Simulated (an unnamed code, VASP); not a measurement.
**Mg: VASP beside the unnamed code**

```
Mg
1.0
    -2.40030    2.40030    1.29511
     2.40030   -2.40030    1.29511
     2.40030    2.40030   -1.29511
Mg
2
Cartesian
  0.0000 -1.2002 -0.3238
  0.0000 1.2002 0.3238
```

Change from the starting cell: volume scaled by 0.58, LAPW.

Alike in both runs: task single point; functional PBE; k mesh 16 × 16 × 16; occupations fermi-dirac, width 0.05 eV; no spin polarisation.

|  | VASP | unnamed code |
| --- | --- | --- |
| version | VASP 6.6.1 | unnamed code |
| potentials or method | VASP PAW PBE potentials, release 64 (Mg), cutoff 520 eV | all-electron LAPW, scalar-relativistic |

VASP gave:

```
pressure (GPa) : 40.3
```

Task: Which values does the unnamed code return?

Result: Pressure (GPa): 40.0.

Both programs put the cell under a high pressure, so it lies far from rest at this level. The unnamed code ran all-electron here, and VASP with PAW potentials.

How long it took:

|  | VASP | unnamed code |
| --- | --- | --- |
| wall time | not given | 30 s |
| run on | 1 core | 1 thread |
| processor | Intel Xeon Platinum 8488C (Sapphire Rapids) | Arm Neoverse V1 |
| launch command | `mpirun -np 1 vasp_std > vasp.out` | `dft run input.yaml --threads 1 --pin off --max-ram 2048MiB --backend cpu --events-out ev --progress --plain --runs-dir out` |

Each run was timed once on a host shared with other jobs, which can slow it. A time includes anything else that the run computed. The unnamed code was a development build. These times show the scale of the cost.
